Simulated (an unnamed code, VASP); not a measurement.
Two plane-wave programs on HgTe

POSCAR

```
HgTe
1.0
    0.0000000000      3.1977575874      3.1977575874
    3.1977575874      0.0000000000      3.1977575874
    3.1977575874      3.1977575874      0.0000000000
Hg Te
1 1
Direct
    0.0000000000      0.0000000000      0.0000000000
    0.2500000000      0.2500000000      0.2500000000
```

Contents of INCAR.step1:

```
PREC     = Accurate       # precision mode
ENCUT    = 520            # plane-wave cutoff, eV
ISMEAR   = -1             # smearing method
SIGMA    = 0.02           # smearing width, eV
LREAL    = False          # projectors in reciprocal space
LASPH    = True           # aspherical terms in the spheres
NELM     = 100            # most SCF steps
NBANDS   = 16             # bands
GGA      = PE             # functional
ALGO     = Normal         # electronic algorithm
EDIFF    = 1E-4           # SCF threshold, eV
LWAVE    = True           # write WAVECAR
LCHARG   = False          # write CHGCAR
```

The input INCAR.step2:

```
PREC     = Accurate       # precision mode
ENCUT    = 520            # plane-wave cutoff, eV
EDIFF    = 1E-6           # SCF threshold, eV
ISMEAR   = -1             # smearing method
SIGMA    = 0.02           # smearing width, eV
LREAL    = False          # projectors in reciprocal space
LASPH    = True           # aspherical terms in the spheres
NELM     = 100            # most SCF steps
ALGO     = Normal         # electronic algorithm
ISIF     = 2              # what is computed and relaxed
LWAVE    = False          # write WAVECAR
LCHARG   = True           # write CHGCAR
METAGGA  = R2SCAN         # meta-GGA
LMIXTAU  = True         
LELF     = True           # ELF
LVHAR    = True         
NBANDS   = 16             # bands
ISTART   = 1
```

The input KPOINTS:

```
Automatic mesh
0
Gamma
  6 6 6
```

Input for the unnamed code:

```yaml
crystal:
  lattice:
    - [0.0, 3.1977575874, 3.1977575874]
    - [3.1977575874, 0.0, 3.1977575874]
    - [3.1977575874, 3.1977575874, 0.0]
  atoms:
    - { symbol: Hg, position: [0.0, 0.0, 0.0] }
    - { symbol: Te, position: [0.25, 0.25, 0.25] }
kpoints:
  mp_grid: { grid: [6, 6, 6] }
  band_path:
    path:
      - [0.0, 0.0, 0.0]
      - [-0.5, -0.5, 0.0]
      - [-0.375, -0.375, 0.25]
      - [-0.375, 0.0, 0.375]
      - [0.0, 0.0, 0.5]
      - [-0.5, -0.25, 0.25]
    npoints: 1
hamiltonian:
  xc: r2scan
scf:
  occupations: { method: fermi_dirac, width: 0.02 }
  n_extra_bands: 4
output:
  forces: true
  stress: true
  eigenvalues: true
  write_density: true
  write_potential: true
  elf: true
  volumetric_format: npy
```

Change from the starting cell: hydrostatic strain -2.8%.

Alike in both runs: task single point; functional r2SCAN; k mesh 6 × 6 × 6; occupations fermi-dirac, width 0.02 eV; no spin polarisation.

```csv
,VASP,unnamed code
version,VASP 6.6.1,unnamed code
potentials or method,"VASP PAW PBE potentials, release 64 (Hg, Te)","plane waves, PAW"
plane-wave cutoff (eV),520,500
valence electrons in the cell,18,36
```

```tsv
	VASP	unnamed code	unnamed code less VASP
pressure (GPa)	4.2	4.1	-0.09
```

VASP's potentials were made for PBE, not for r2SCAN. With one functional, cell and mesh, what is left measures potentials, basis and numerics. VASP's potentials hold 18 valence electrons a cell and the unnamed code's 36, so a difference there can come from the potentials and not from the codes.

Neither program's run includes spin-orbit coupling.

Time and hardware:

|  | unnamed code | VASP |
| --- | --- | --- |
| wall time | 2.2 s | not given |
| run on | 4 threads | 1 core |
| processor | Arm Neoverse V2 | Intel Xeon 6975P-C (Granite Rapids) |
| launch command | `dft run input.yaml --threads 4 --pin off --max-ram 5529MiB --backend cpu --events-out ev --progress --plain --runs-dir out` | `mpirun -np 1 vasp_std > vasp.out` |

Each time is that of a single run on a host shared with other jobs, which can slow it. A time includes anything else that the run computed. The unnamed code was a development build. These times show the scale of the cost.
